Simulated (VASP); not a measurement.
# CdHg2O3 (C2) in VASP: single point with PBE

Aim: the single point of CdHg2O3 with PBE.

Program: VASP 6.6.1. These are calculated values, not measurements. Logs are shortened: lines on timing, memory, paths and dates and some standing lists are left out, and cuts for length are marked.

**1. The cell of the first run**

The structure is monoclinic, space group C2 (No. 5). Conventional cell: a = 6.176 Å, b = 3.587 Å, c = 9.336 Å, α = 90.00°, β = 102.02°, γ = 90.00°. Cd (site symmetry 2) has 6 O at 2.32 to 2.45 Å within 3.1 Å. Hg (site symmetry 1) has 2 O at 2.02 to 2.03 Å within 2.7 Å. O (site symmetry 1) has 1 Hg at 2.02 Å and 3 Cd at 2.32 to 2.45 Å within 2.7 Å. Within 2.7 Å of O (site symmetry 2) lie 2 Hg at 2.03 Å.

**2. Single point, PBE**

INCAR

```
PREC = Accurate
ENCUT = 520
EDIFF = 1E-7
ISMEAR = 0
SIGMA = 0.02
LREAL = False
LASPH = True
NELM = 80
ALGO = Normal
ISIF = 2
LWAVE = False
LCHARG = False
GGA = PE
NBANDS = 36
```

KPOINTS

```
regular mesh
0
Gamma
  12 12 4
```

POSCAR

```
CdHg2O3
1.0
    3.0694078013     -1.7936488144      0.3391262213
    3.0694078013      1.7936488144      0.3391262213
    0.9299391452      0.0000000000      9.2892717485
Cd Hg O
1 2 3
Direct
    0.8187543293      0.1812456707      0.0000000000
   -0.0765539863      0.7827978821      0.6771807355
    0.2172021179      0.0765539863      0.3228192645
    0.1169305210      0.4489323793      0.1287004290
    0.5510676207     -0.1169305210      0.8712995710
    0.3725993974      0.6274006026      0.5000000000
```

Potentials or basis: VASP PAW PBE potentials, release 64 (Cd, Hg, O).

Command:

```sh
> cat potpaw_PBE.64/Cd/POTCAR potpaw_PBE.64/Hg/POTCAR potpaw_PBE.64/O/POTCAR > POTCAR
> mpirun -np 1 vasp_std > vasp.out
```

OUTCAR:

```text
PREC = Accurate
   ENCUT = 520
   EDIFF = 1E-7
   ISMEAR = 0
   LREAL = False
   LASPH = True
   NELM = 80
   ISIF = 2
   GGA = PE

 ion  position               nearest neighbor table
   1  0.819  0.181  0.000-   4 2.32   5 2.32   5 2.37   4 2.37   4 2.45   5 2.45   2 3.44   3 3.44
                             3 3.45   2 3.45
   2  0.923  0.783  0.677-   5 2.02   6 2.03   3 3.43   1 3.44   1 3.45
   3  0.217  0.077  0.323-   4 2.02   6 2.03   2 3.43   1 3.44   1 3.45
   4  0.117  0.449  0.129-   3 2.02   1 2.32   1 2.37   1 2.45
   5  0.551  0.883  0.871-   2 2.02   1 2.32   1 2.37   1 2.45
   6  0.373  0.627  0.500-   2 2.03   3 2.03

  LATTYP: Found a base centered monoclinic cell.
 ALAT       =     6.1761706080
 B/A-ratio  =     0.5808287783
 C/A-ratio  =     1.5115682370
 COS(beta)  =    -0.2082800215

  Lattice vectors:

 A1 = (  -3.0694078013,   1.7936488144,  -0.3391262213)
 A2 = (  -3.0694078013,  -1.7936488144,  -0.3391262213)
 A3 = (   0.9299391452,   0.0000000000,   9.2892717485)

Analysis of symmetry for initial positions (statically):
=====================================================================
 Subroutine PRICEL returns:
 Original cell was already a primitive cell.

 Routine SETGRP: Setting up the symmetry group for a
 base centered monoclinic supercell.

 Subroutine GETGRP returns: Found  2 space group operations
 (whereof  2 operations were pure point group operations)
 out of a pool of  4 trial point group operations.

The static configuration has the point symmetry C_2 .

Analysis of symmetry for dynamics (positions and initial velocities):
=====================================================================
 Subroutine PRICEL returns:
 Original cell was already a primitive cell.

 Routine SETGRP: Setting up the symmetry group for a
 base centered monoclinic supercell.

 Subroutine GETGRP returns: Found  2 space group operations
 (whereof  2 operations were pure point group operations)
 out of a pool of  4 trial point group operations.

The dynamic configuration has the point symmetry C_2 .

 Subroutine INISYM returns: Found  2 space group operations
 (whereof  2 operations are pure point group operations),
 and found     1 'primitive' translations

----------------------------------------------------------------------------------------

                                     Primitive cell

  volume of cell :     101.1517

  direct lattice vectors                    reciprocal lattice vectors
     3.069407801 -1.793648814  0.339126221     0.164719776 -0.278761370 -0.016489922
     3.069407801  1.793648814  0.339126221     0.164719776  0.278761370 -0.016489922
     0.929939145  0.000000000  9.289271748    -0.012026948  0.000000000  0.108855070

  length of vectors
     3.571196846  3.571196846  9.335703317     0.324210461  0.324210461  0.109517459

  position of ions in fractional coordinates (direct lattice)
     0.818754329  0.181245671  0.000000000
     0.923446014  0.782797882  0.677180736
     0.217202118  0.076553986  0.322819264
     0.116930521  0.448932379  0.128700429
     0.551067621  0.883069479  0.871299571
     0.372599397  0.627400603  0.500000000

  ion indices of the primitive-cell ions
   primitive index   ion index
                 1           1
                 2           2
                 3           3
                 4           4
                 5           5
                 6           6

----------------------------------------------------------------------------------------

 KPOINTS: regular mesh

Automatic generation of k-mesh.
 Grid dimensions read from file:
 generate k-points for:   12   12    4

 Generating k-lattice:

  Cartesian coordinates                     Fractional coordinates (reciprocal lattice)
     0.013726648 -0.023230114 -0.001374160     0.083333333  0.000000000  0.000000000
     0.013726648  0.023230114 -0.001374160     0.000000000  0.083333333  0.000000000
    -0.003006737  0.000000000  0.027213768     0.000000000  0.000000000  0.250000000

  Length of vectors
     0.027017538  0.027017538  0.027379365

  Shift w.r.t. Gamma in fractional coordinates (k-lattice)
     0.000000000  0.000000000  0.000000000

 Subroutine IBZKPT returns following result:
 ===========================================

 Found    164 irreducible k-points:

 Following reciprocal coordinates:
            Coordinates               Weight
  0.000000  0.000000  0.000000      1.000000
  0.083333  0.000000  0.000000      4.000000
  0.166667 -0.000000 -0.000000      4.000000
  0.250000  0.000000  0.000000      4.000000
  0.333333  0.000000  0.000000      4.000000
  0.416667  0.000000  0.000000      4.000000
[... 16 lines left out ...]
  0.500000  0.166667  0.000000      4.000000
 -0.416667  0.166667 -0.000000      4.000000
 [... further k-points ...]
   k-points           NKPTS =    164   k-points in BZ     NKDIM =    164   number of bands    NBANDS=     36
   number of dos      NEDOS =    301   number of ions     NIONS =      6
   total plane-waves  NPLWV =  54880
   dimension x,y,z NGX =    28 NGY =   28 NGZ =   70
   dimension x,y,z NGXF=    56 NGYF=   56 NGZF=  140
   ions per type =               1   2   3
   NGX,Y,Z   is equivalent  to a cutoff of  13.03, 13.03, 12.47 a.u.
   NGXF,Y,Z  is equivalent  to a cutoff of  26.07, 26.07, 24.93 a.u.
 SYSTEM =  unknown system
   PREC   = accura    normal or accurate (medium, high low for compatibility)
   ISTART =      0    job   : 0-new  1-cont  2-samecut
   ICHARG =      2    charge: 1-file 2-atom 10-const
   ISPIN  =      1    spin polarized calculation?
   LNONCOLLINEAR =      F non collinear calculations
   LSORBIT =      F    spin-orbit coupling
   LASPH  =      T    aspherical Exc in radial PAW
   ENCUT  =  520.0 eV  38.22 Ry    6.18 a.u.   6.64  6.64 17.36*2*pi/ulx,y,z
   NELM   =     80;   NELMIN=  2; NELMDL= -5     # of ELM steps
   EDIFF  = 0.1E-06   stopping-criterion for ELM
   LREAL  =      F    real-space projection
   EDIFFG = 0.1E-05   stopping-criterion for IOM
   NSW    =      0    number of steps for IOM
   IBRION =     -1    ionic relax: 0-MD 1-quasi-New 2-CG
   NFREE  =      0    steps in history (QN), initial steepest desc. (CG)
   ISIF   =      2    stress and relaxation
   ISYM   =      2    0-nonsym 1-usesym 2-fastsym
   POTIM  = 0.5000    time-step for ionic-motion
   TEBEG  =    0.0;   TEEND  =   0.0 temperature during run
   PSTRESS=    0.0 pullay stress
   NELECT =      54.0000    total number of electrons
   NUPDOWN=      -1.0000    fix difference up-down
   EMIN   =  10.00;   EMAX   =-10.00  energy-range for DOS
   EFERMI =   0.00;   METHOD = LEGACY
   ISMEAR =     0;   SIGMA  =   0.02  broadening in eV -4-tet -1-fermi 0-gaus
   EFERMI_NEDOS =   21; number of points for ismear=-14 and -15
   IALGO  =     38    algorithm
   IMIX   =      4    mixing-type and parameters
     AMIX     =   0.40;   BMIX     =  1.00
     AMIX_MAG =   1.60;   BMIX_MAG =  1.00
  volume/ion in A,a.u.               =      16.86       113.77
  Fermi-wavevector in a.u.,A,eV,Ry     =   1.328052  2.509654 23.996884  1.763721
  Thomas-Fermi vector in A             =   2.457318
   LORBIT       =      0    0 simple, 1 ext, 2 COOP (PROOUT), +10 PAW based schemes
   GGA     = PE    functional components
   LHFCALC =     F    Hartree Fock is set to
   AEXX    =    0.0000 exact exchange contribution
   IVDW    =     0    specifies the selected vdW correction
   LEPSILON=     F    determine dielectric tensor
   LRPA    =     F    only Hartree local field effects (RPA)
 non-spin polarized calculation
 Gauss-broadening in eV      SIGMA  =   0.02
  energy-cutoff  :      520.00
  volume of cell :      101.15
 maximum number of plane-waves:      2759
   NGX = 13   NGY = 13   NGZ = 35

 number of electron      54.0000005 magnetization

 Free energy of the ion-electron system (eV)
  ---------------------------------------------------
  ext. energy  EPLUGINS =         0.00000000
  ---------------------------------------------------
  free energy    TOTEN  =       -19.11942750 eV

  energy without entropy =      -19.11942750  energy(sigma->0) =      -19.11942750

 E-fermi :   0.8750     XC(G=0): -10.3057

 val. band max:        0.7210397665   @ k =   0.0000   0.0000   0.5000
 cond. band min:       1.5721417917   @ k =   0.0000   0.0000   0.0000
 fundamental gap:      0.8511020252
 Fermi energy:         0.8749540732

 k-point     1 :       0.0000    0.0000    0.0000
  band No.  band energies     occupation
      1     -16.8417      2.00000
      2     -16.1660      2.00000
      3     -15.9326      2.00000
      4      -6.4413      2.00000
      5      -6.2681      2.00000
      6      -5.9866      2.00000
[... 28 lines left out ...]
     35      12.7932      0.00000
     36      13.0986      0.00000

 k-point     2 :       0.0833    0.0000    0.0000
  band No.  band energies     occupation
      1     -16.8259      2.00000
      2     -16.1557      2.00000
      3     -15.9277      2.00000
      4      -6.4979      2.00000
      5      -6.2247      2.00000
      6      -5.9610      2.00000
[... 28 lines left out ...]
     35      12.3602      0.00000
     36      12.6930      0.00000

 k-point     3 :       0.1667   -0.0000   -0.0000
  band No.  band energies     occupation
      1     -16.7835      2.00000
      2     -16.1253      2.00000
      3     -15.9150      2.00000
      4      -6.5710      2.00000
      5      -6.1720      2.00000
      6      -5.9190      2.00000
[... 28 lines left out ...]
     35      11.7322      0.00000
     36      11.9842      0.00000
[... 742 lines left out ...]
 k-point    23 :       0.5000    0.1667    0.0000
  band No.  band energies     occupation
      1     -16.6246      2.00000
      2     -16.0014      2.00000
      3     -15.8385      2.00000
      4      -6.6410      2.00000
      5      -6.1040      2.00000
      6      -5.8485      2.00000
[... 28 lines left out ...]
     35       9.7931      0.00000
     36      10.1378      0.00000

 k-point    24 :      -0.4167    0.1667   -0.0000
  band No.  band energies     occupation
      1     -16.6153      2.00000
      2     -15.9676      2.00000
      3     -15.8538      2.00000
      4      -6.6598      2.00000
      5      -6.1033      2.00000
      6      -5.8409      2.00000
[... 28 lines left out ...]
     35       9.4688      0.00000
     36      10.3508      0.00000

 [... further k-points ...]

------------------------ aborting loop because EDIFF is reached ----------------------------------------

  FORCE on cell =-STRESS in cart. coord.  units (eV):
  Direction    XX          YY          ZZ          XY          YZ          ZX
  --------------------------------------------------------------------------------------
  -------------------------------------------------------------------------------------
  Total        0.5062026      0.6737755      1.6632606      0.0000000      0.0000000     -0.5657423
  in kB        8.0179181     10.6721636     26.3449592      0.0000000      0.0000000     -8.9609872
  external PRESSURE =      15.0116803 kB  Pullay stress =       0.0000000 kB

 VOLUME and BASIS-vectors are now :
 -----------------------------------------------------------------------------
  energy-cutoff  :      520.00
  volume of cell :      101.15
      direct lattice vectors                 reciprocal lattice vectors
     3.069407801 -1.793648814  0.339126221     0.164719776 -0.278761370 -0.016489922
     3.069407801  1.793648814  0.339126221     0.164719776  0.278761370 -0.016489922
     0.929939145  0.000000000  9.289271748    -0.012026948  0.000000000  0.108855070

 POSITION                                       TOTAL-FORCE (eV/Angst)
 -----------------------------------------------------------------------------------
      3.06941     -1.14347      0.33913        -0.000000     -0.021111      0.000000
      5.86690     -0.25227      6.86915        -0.014399      0.027233     -0.040792
      1.20186     -0.25227      3.09838         0.014399      0.027233      0.040792
      1.85655      0.59549      1.38743         0.098596      0.128466     -0.190429
      5.21221      0.59549      8.58009        -0.098596      0.128466      0.190429
      3.53438      0.45702      4.98376         0.000000     -0.290287      0.000000
 -----------------------------------------------------------------------------------
    total drift:                               -0.000000     -0.000405     -0.000000

  FREE ENERGIE OF THE ION-ELECTRON SYSTEM (eV)
  ---------------------------------------------------
  free  energy   TOTEN  =       -19.1194274962 eV

  energy  without entropy=      -19.1194274962  energy(sigma->0) =      -19.11942750
```

Wall time 8.6 min (1 thread of Intel Xeon Platinum 8259CL at 2.50GHz (Skylake/Cascade Lake), shared host); peak memory 0.62 GiB.

Results:

| Quantity | Value |
| --- | --- |
| Free energy | -19.1194 eV |
| Pressure | 1.5 GPa |
| Largest force | 0.290 eV/Å |
| Band gap on the k mesh | 0.85 eV (least direct gap 1.01 eV) |

Forces on the atoms (eV/Å):
```
Cd   0.000 -0.021  0.000
Hg  -0.014  0.027 -0.041
Hg   0.014  0.027  0.041
O    0.099  0.128 -0.190
O   -0.099  0.128  0.190
O    0.000 -0.290  0.000
```

Stress tensor (GPa, compression positive):
```
 0.80  0.00 -0.90
 0.00  1.07  0.00
-0.90  0.00  2.63
```

Levels at points of the mesh, in eV from the valence-band top:
| k point | band 25 | band 26 | band 27 | band 28 | band 29 | band 30 |
| --- | --- | --- | --- | --- | --- | --- |
| (0.00, 0.00, 0.00) | -0.40 | -0.22 | -0.16 | 0.85 | 3.27 | 3.78 |
| (0.50, 0.00, 0.00) | -0.99 | -0.61 | -0.17 | 3.05 | 3.56 | 4.53 |
| (0.50, 0.50, 0.00) | -1.06 | -1.05 | -0.27 | 3.01 | 3.80 | 3.95 |
| (0.00, 0.00, 0.50) | -0.76 | -0.19 | 0.00 | 1.53 | 2.06 | 4.46 |
| (0.50, 0.00, 0.50) | -1.16 | -0.87 | -0.04 | 3.13 | 3.65 | 4.13 |
| (0.50, 0.50, 0.50) | -1.42 | -0.69 | -0.29 | 3.19 | 3.28 | 4.36 |

Caveat: spin-orbit coupling is left out, which moves the levels of the heavy elements. A k mesh can miss the band edges.
